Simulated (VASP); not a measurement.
Here is a VASP 6.6.1 calculation.

Contents of POSCAR:

```
Ga2O3
1.0
    2.4922617652      1.4389080010      4.4806389205
   -2.4922617652      1.4389080010      4.4806389205
    0.0000000000     -2.8778160020      4.4806389205
Ga O
4 6
Direct
    0.8554263236      0.8554263236      0.8554263236
    0.6445736764      0.6445736764      0.6445736764
    0.1445736764      0.1445736764      0.1445736764
    0.3554263236      0.3554263236      0.3554263236
    0.7500000000      0.4463665335      0.0536334665
    0.4463665335      0.0536334665      0.7500000000
    0.0536334665      0.7500000000      0.4463665335
    0.2500000000      0.5536334665      0.9463665335
    0.9463665335      0.2500000000      0.5536334665
    0.5536334665      0.9463665335      0.2500000000
```

File INCAR.step1:

```
SYSTEM = Ga2O3
ALGO = Normal
EDIFF = 1E-4
ENCUT = 520
GGA = PE
ISMEAR = -1
LASPH = .True.
LCHARG = .False.
LREAL = .False.
LWAVE = .True.
NBANDS = 55
NELM = 60
PREC = Accurate
SIGMA = 0.02
```

INCAR.step2

```
SYSTEM = Ga2O3
ALGO = Normal
EDIFF = 1E-6
ENCUT = 520
ISIF = 2
ISMEAR = -1
ISTART = 1
LASPH = .True.
LCHARG = .False.
LMIXTAU = .True.
LREAL = .False.
LWAVE = .False.
METAGGA = R2SCAN
NBANDS = 55
NELM = 60
PREC = Accurate
SIGMA = 0.02
```

File KPOINTS:

```
k-points
0
Gamma
  6 6 6
  0 0 0
```

Potentials or basis: VASP PAW PBE potentials, release 64 (Ga_d, O).

Command:

```bash
$ cat potpaw_PBE.64/Ga_d/POTCAR potpaw_PBE.64/O/POTCAR > POTCAR
$ cp INCAR.step1 INCAR
$ mpirun -np 1 vasp_std > vasp.out
$ cp INCAR.step2 INCAR
$ mpirun -np 1 vasp_std > vasp.out
```

(1) Predict the largest force.

(2) Predict the band gap on the k mesh.

Results:

(1) 0.041 eV/Å.

(2) 3.54 eV (least direct gap 3.80 eV).

Caveat: the PAW data sets were made with another functional, which shifts forces and pressure a little.

Run time: the r2SCAN single point behind this (10 atoms in its input) took 7.6 min on one MPI rank of Intel Xeon 6975P-C (Granite Rapids). The host was shared with other jobs, which can slow a run.
